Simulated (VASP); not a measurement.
# SnO in VASP: notebook, part 2 of 2

VASP 6.6.1.

## Step 3: Single point, PBE+D3(BJ)

This run uses another cell than the first one.

INCAR

```
ALGO     = Normal         # electronic algorithm
DIPOL    = 0.5 0.5 0.500
EDIFF    = 1E-6           # SCF threshold, eV
ENCUT    = 1000           # plane-wave cutoff, eV
GGA      = PE             # functional
GGA_COMPAT= F            
IDIPOL   = 3            
ISIF     = 2              # what is computed and relaxed
ISMEAR   = 0              # smearing method
IVDW     = 12             # dispersion correction
LASPH    = T              # aspherical terms in the spheres
LCHARG   = F              # write CHGCAR
LDIPOL   = T            
LREAL    = F              # projectors in reciprocal space
LWAVE    = F              # write WAVECAR
NBANDS   = 28             # bands
NELM     = 120            # most SCF steps
NELMDL   = -8           
PREC     = Accurate       # precision mode
SIGMA    = 0.02           # smearing width, eV
```

KPOINTS

```
k-points
0
Gamma
  6 6 1
```

POSCAR

```
SnO
1.0
    3.9733815012     -0.0000150449      0.0000000000
    0.0000150449      3.9733815012      0.0000000000
    0.0000000000      0.0000000000     30.6349243850
Sn O
2 2
Direct
    0.7500000000      0.2500000000      0.4631286442
    0.2500000000      0.7500000000      0.5368713558
    0.2500000000      0.2500000000      0.5000000000
    0.7500000000      0.7500000000      0.5000000000
```

Potentials or basis: VASP PAW PBE potentials, release 64 (Sn_d, O_h).

On the command line:

```sh
cat potpaw_PBE.64/Sn_d/POTCAR potpaw_PBE.64/O_h/POTCAR > POTCAR
mpirun -np 1 vasp_std > vasp.out
```

OUTCAR:

```text
EDIFF = 1E-6
   ENCUT = 1000
   GGA = PE
   ISIF = 2
   ISMEAR = 0
   IVDW = 12
   LASPH = T
   LREAL = F
   NELM = 120
   NELMDL = -8
   PREC = Accurate
 IVDW          = 12

 ion  position               nearest neighbor table
   1  0.750  0.250  0.463-   3 2.29   4 2.29   4 2.29   3 2.29   2 3.61   2 3.61   2 3.61   2 3.61

   2  0.250  0.750  0.537-   3 2.29   4 2.29   3 2.29   4 2.29   1 3.61   1 3.61   1 3.61   1 3.61

   3  0.250  0.250  0.500-   1 2.29   2 2.29   2 2.29   1 2.29
   4  0.750  0.750  0.500-   1 2.29   2 2.29   1 2.29   2 2.29

  LATTYP: Found a simple tetragonal cell.
 ALAT       =     3.9733815012
 C/A-ratio  =     7.7100385089

  Lattice vectors:

 A1 = (   3.9733815012,  -0.0000150449,   0.0000000000)
 A2 = (   0.0000150449,   3.9733815012,   0.0000000000)
 A3 = (   0.0000000000,   0.0000000000,  30.6349243850)

Analysis of symmetry for initial positions (statically):
=====================================================================
 Subroutine PRICEL returns:
 Original cell was already a primitive cell.

 Routine SETGRP: Setting up the symmetry group for a
 simple tetragonal supercell.

 Subroutine GETGRP returns: Found 16 space group operations
 (whereof  4 operations were pure point group operations)
 out of a pool of 16 trial point group operations.

The static configuration has the point symmetry C_2h.
 The point group associated with its full space group is D_4h.

Analysis of symmetry for dynamics (positions and initial velocities):
=====================================================================
 Subroutine PRICEL returns:
 Original cell was already a primitive cell.

 Routine SETGRP: Setting up the symmetry group for a
 simple tetragonal supercell.

 Subroutine GETGRP returns: Found 16 space group operations
 (whereof  4 operations were pure point group operations)
 out of a pool of 16 trial point group operations.

The dynamic configuration has the point symmetry C_2h.
 The point group associated with its full space group is D_4h.

 Subroutine INISYM returns: Found 16 space group operations
 (whereof  4 operations are pure point group operations),
 and found     1 'primitive' translations

----------------------------------------------------------------------------------------

                                     Primitive cell

  volume of cell :     483.6569

  direct lattice vectors                    reciprocal lattice vectors
     3.973381501 -0.000015045  0.000000000     0.251674801 -0.000000953  0.000000000
     0.000015045  3.973381501  0.000000000     0.000000953  0.251674801  0.000000000
     0.000000000  0.000000000 30.634924385     0.000000000  0.000000000  0.032642483

  length of vectors
     3.973381501  3.973381501 30.634924385     0.251674801  0.251674801  0.032642483

  position of ions in fractional coordinates (direct lattice)
     0.750000000  0.250000000  0.463128644
     0.250000000  0.750000000  0.536871356
     0.250000000  0.250000000  0.500000000
     0.750000000  0.750000000  0.500000000

  ion indices of the primitive-cell ions
   primitive index   ion index
                 1           1
                 2           2
                 3           3
                 4           4

[... 38 lines left out ...]
   k-points           NKPTS =     10   k-points in BZ     NKDIM =     10   number of bands    NBANDS=     28
   number of dos      NEDOS =    301   number of ions     NIONS =      4
   total plane-waves  NPLWV = 564480
   dimension x,y,z NGX =    42 NGY =   42 NGZ =  320
   dimension x,y,z NGXF=    84 NGYF=   84 NGZF=  640
   ions per type =               2   2
   NGX,Y,Z   is equivalent  to a cutoff of  17.57, 17.57, 17.37 a.u.
   NGXF,Y,Z  is equivalent  to a cutoff of  35.15, 35.15, 34.73 a.u.
 SYSTEM =  unknown system
   PREC   = accura    normal or accurate (medium, high low for compatibility)
   ISTART =      0    job   : 0-new  1-cont  2-samecut
   ICHARG =      2    charge: 1-file 2-atom 10-const
   ISPIN  =      1    spin polarized calculation?
   LNONCOLLINEAR =      F non collinear calculations
   LSORBIT =      F    spin-orbit coupling
   LASPH  =      T    aspherical Exc in radial PAW
   ENCUT  = 1000.0 eV  73.50 Ry    8.57 a.u.  10.25 10.25 78.99*2*pi/ulx,y,z
   NELM   =    120;   NELMIN=  2; NELMDL= -8     # of ELM steps
   EDIFF  = 0.1E-05   stopping-criterion for ELM
   LREAL  =      F    real-space projection
   EDIFFG = 0.1E-04   stopping-criterion for IOM
   NSW    =      0    number of steps for IOM
   IBRION =     -1    ionic relax: 0-MD 1-quasi-New 2-CG
   NFREE  =      0    steps in history (QN), initial steepest desc. (CG)
   ISIF   =      2    stress and relaxation
   ISYM   =      2    0-nonsym 1-usesym 2-fastsym
   POTIM  = 0.5000    time-step for ionic-motion
   TEBEG  =    0.0;   TEEND  =   0.0 temperature during run
   PSTRESS=    0.0 pullay stress
   NELECT =      40.0000    total number of electrons
   NUPDOWN=      -1.0000    fix difference up-down
   EMIN   =  10.00;   EMAX   =-10.00  energy-range for DOS
   EFERMI =   0.00;   METHOD = LEGACY
   ISMEAR =     0;   SIGMA  =   0.02  broadening in eV -4-tet -1-fermi 0-gaus
   EFERMI_NEDOS =   21; number of points for ismear=-14 and -15
   IALGO  =     38    algorithm
   IMIX   =      4    mixing-type and parameters
     AMIX     =   0.40;   BMIX     =  1.00
     AMIX_MAG =   1.60;   BMIX_MAG =  1.00
  volume/ion in A,a.u.               =     120.91       815.97
  Fermi-wavevector in a.u.,A,eV,Ry     =   0.713262  1.347870  6.921863  0.508743
  Thomas-Fermi vector in A             =   1.800854
   LORBIT       =      0    0 simple, 1 ext, 2 COOP (PROOUT), +10 PAW based schemes
   GGA     = PE    functional components
   LHFCALC =     F    Hartree Fock is set to
   AEXX    =    0.0000 exact exchange contribution
   IVDW    =    12    specifies the selected vdW correction
   LEPSILON=     F    determine dielectric tensor
   LRPA    =     F    only Hartree local field effects (RPA)
 non-spin polarized calculation
 Gauss-broadening in eV      SIGMA  =   0.02
  energy-cutoff  :     1000.00
  volume of cell :      483.66
 maximum number of plane-waves:     34828
 NGX is ok and might be reduce to    42

 dipolmoment           0.000000      0.000000     -0.000000 electrons x Angstroem

 number of electron      39.9999995 magnetization

 dipolmoment           0.000000      0.000000      0.000000 electrons x Angstroem

 Free energy of the ion-electron system (eV)
  ---------------------------------------------------
  ext. energy  EPLUGINS =         0.00000000
  ---------------------------------------------------
  free energy    TOTEN  =       -22.53741938 eV

  energy without entropy =      -22.53741938  energy(sigma->0) =      -22.53741938

 E-fermi :  -3.3402     XC(G=0):  -2.0081

 val. band max:       -3.4889692114   @ k =   0.1667  -0.0000   0.0000
 cond. band min:      -0.9911412842   @ k =   0.0000   0.0000   0.0000
 fundamental gap:      2.4978279271
 Fermi energy:        -3.3402059792

 k-point     1 :       0.0000    0.0000    0.0000
  band No.  band energies     occupation
      1     -24.1610      2.00000
      2     -23.8440      2.00000
      3     -23.8440      2.00000
      4     -23.8419      2.00000
      5     -23.8225      2.00000
      6     -23.8126      2.00000
[... 299 lines left out ...]
     27       3.3347      0.00000
     28       3.3347      0.00000

------------------------ aborting loop because EDIFF is reached ----------------------------------------

 vacuum level on the upper side and lower side of the slab       (xc-potential included)        -0.005        -0.005

 Edisp (eV)   -0.50895

 E8    (eV) :    -0.2305

  FORCE on cell =-STRESS in cart. coord.  units (eV):
  Direction    XX          YY          ZZ          XY          YZ          ZX
  --------------------------------------------------------------------------------------
  -------------------------------------------------------------------------------------
  Total      -2.25739    -2.25739     0.16522    -0.00000     0.00000    -0.00000
  in kB      -7.47792    -7.47792     0.54730    -0.00000     0.00000    -0.00000
  external pressure =       -4.80 kB  Pullay stress =        0.00 kB

 VOLUME and BASIS-vectors are now :
 -----------------------------------------------------------------------------
  energy-cutoff  :     1000.00
  volume of cell :      483.66
      direct lattice vectors                 reciprocal lattice vectors
     3.973381501 -0.000015045  0.000000000     0.251674801 -0.000000953  0.000000000
     0.000015045  3.973381501  0.000000000     0.000000953  0.251674801  0.000000000
     0.000000000  0.000000000 30.634924385     0.000000000  0.000000000  0.032642483

 POSITION                                       TOTAL-FORCE (eV/Angst)
 -----------------------------------------------------------------------------------
      2.98004      0.99333     14.18791        -0.000000      0.000000     -0.076315
      0.99336      2.98003     16.44701        -0.000000      0.000000      0.076315
      0.99335      0.99334     15.31746         0.000000     -0.000000      0.000000
      2.98005      2.98002     15.31746         0.000000     -0.000000      0.000000
 -----------------------------------------------------------------------------------
    total drift:                                0.000000      0.000000     -0.000000

  FREE ENERGIE OF THE ION-ELECTRON SYSTEM (eV)
  ---------------------------------------------------
  free  energy   TOTEN  =       -23.0463733949 eV

  energy  without entropy=      -23.0463733949  energy(sigma->0) =      -23.04637339

 vacuum level on the upper side and lower side of the slab         1.664         1.664
```

It took 26 min on 1 thread of AMD EPYC 7R43 (Zen 3), shared host; peak memory 1.1 GiB.

What came out:

- Free energy: -23.0464 eV
- Largest force: 0.076 eV/Å
- Band gap on the k mesh: 2.50 eV (least direct gap 2.51 eV)
- Dispersion energy per atom: -0.127 eV

Forces in eV/Å, atoms in the order of the input:
```
Sn   0.000  0.000 -0.076
Sn   0.000  0.000  0.076
O    0.000  0.000  0.000
O    0.000  0.000  0.000
```

Caveat: spin-orbit coupling is left out, which moves the levels of the heavy elements.

## Step 4: Single point, PBE+D3(BJ) (biaxial strain +0.020, then relaxed in part)

INCAR

```
PREC = Accurate ; ENCUT = 1000
EDIFF = 1E-6 ; ISMEAR = 0
SIGMA = 0.02 ; LREAL = F
LASPH = T ; NELM = 120
ALGO = Normal ; ISIF = 2
LWAVE = F ; LCHARG = F
LDIPOL = T ; IDIPOL = 3
DIPOL = 0.5 0.5 0.500 ; GGA = PE
IVDW = 12 ; NBANDS = 28
GGA_COMPAT = F ; NELMDL = -8
```

KPOINTS

```
regular mesh
0
Gamma
  6 6 1
```

POSCAR

```
SnO
1.0
    3.8969703185     -0.0000147556      0.0000000000
    0.0000147556      3.8969703185      0.0000000000
    0.0000000000      0.0000000000     30.6349243850
Sn O
2 2
Direct
    0.7500000000      0.2500000000      0.4622489955
    0.2500000000      0.7500000000      0.5377510045
    0.2500000000      0.2500000000      0.5000000000
    0.7500000000      0.7500000000      0.5000000000
```

On the command line:

```sh
cat potpaw_PBE.64/Sn_d/POTCAR potpaw_PBE.64/O_h/POTCAR > POTCAR
mpirun -np 1 vasp_std > vasp.out
```

It took 11 min on 1 thread of Intel Xeon Platinum 8259CL at 2.50GHz (Skylake/Cascade Lake), shared host; peak memory 1.1 GiB.

It converged, with:

* Free energy: -23.1169 eV
* Largest force: 0.079 eV/Å
* Band gap on the k mesh: 2.81 eV (least direct gap 2.83 eV)
* Dispersion energy per atom: -0.132 eV

Forces in eV/Å, atoms in the order of the input:
```
Sn   0.000  0.000 -0.079
Sn   0.000  0.000  0.079
O    0.000  0.000  0.000
O    0.000  0.000  0.000
```

Levels at points of the mesh, in eV from the valence-band top:
| k point | band 18 | band 19 | band 20 | band 21 | band 22 | band 23 |
| --- | --- | --- | --- | --- | --- | --- |
| (0.00, 0.00, 0.00) | -1.82 | -1.82 | -0.02 | 2.81 | 2.84 | 5.11 |
| (0.50, 0.00, 0.00) | -3.36 | -0.54 | -0.54 | 3.24 | 3.24 | 5.46 |
| (0.50, 0.50, 0.00) | -1.18 | -0.74 | -0.74 | 3.07 | 3.07 | 5.18 |

Caveat: the cell differs from its parent crystal (biaxial strain +0.020, then relaxed in part); spin-orbit coupling is left out, which moves the levels of the heavy elements.

## Step 5: Summary

| cell | gap on the mesh (eV) | largest force (eV/Å) |
| --- | --- | --- |
| a = 3.668, b = 3.668, c = 30.635 Å, 4 atoms, atomic positions A | 3.14 | 0.09 |
| a = 3.973, b = 3.973, c = 30.635 Å, 4 atoms, atomic positions B | 2.50 | 0.08 |
| a = 3.897, b = 3.897, c = 30.635 Å, 4 atoms, atomic positions C | 2.81 | 0.08 |

Alike in all rows: task single point; level PBE+D3(BJ); potentials or basis VASP PAW PBE potentials, release 64 (Sn_d, O_h); no spin polarisation; k mesh 6 × 6 × 1; cutoff (eV) 1000; smearing gaussian 0.02 eV.

Caveats: spin-orbit coupling is left out, which moves the levels of the heavy elements.

Absolute energies hang on the potentials; compare differences alone.
